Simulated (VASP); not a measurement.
The system is PtSO, a slab with vacuum.

```xyz
3
Lattice="3.3429 0.0000 0.0000 -1.6715 2.8950 0.0000 0.0000 0.0000 29.1078" Properties=species:S:1:pos:R:3 pbc="T T T"
Pt    0.0000    0.0000    9.0788
O     0.0000    1.9300   10.0434
S     1.6715    0.9650    7.8778
```

Base run:

| Quantity | Value |
| --- | --- |
| Program | VASP 6.6.1 |
| Functional | r2SCAN |
| Potentials or basis | VASP PAW PBE potentials, release 64 (Pt, O, S) |
| Cutoff | 520 eV |
| k mesh | 6 × 6 × 1 |
| Occupations | gaussian, width 0.01 eV |
| Spin | no spin polarisation |

Its results: band gap on the k mesh 1.50 eV, indirect (least direct gap 1.88 eV); largest force 0.061 eV/Å.

Task: The run is repeated on the same cell with these changes: functional from r2SCAN to PBE. What comes out?

Result: Band gap on the k mesh 1.29 eV, indirect (least direct gap 1.63 eV); largest force 0.306 eV/Å.

r2SCAN gives the wider gap, since meta-GGAs in the generalised Kohn-Sham scheme recover part of the derivative discontinuity.

Caveats: spin-orbit coupling is left out, which moves the levels of the heavy elements; the PAW data sets were made with another functional, which shifts forces and pressure a little (some runs).

A k mesh can miss the band edges.

Wall-clock times with 3 atoms in the input: PBE single point, 71 s; r2SCAN single point, 3.3 min. They ran on one MPI rank of Intel Xeon Platinum 8375C (Ice Lake). Launch command: `mpirun -np 1 vasp_std > vasp.out`. The times give a sense of scale, and aren't a controlled comparison. The hosts were shared with other jobs, which can slow a run.
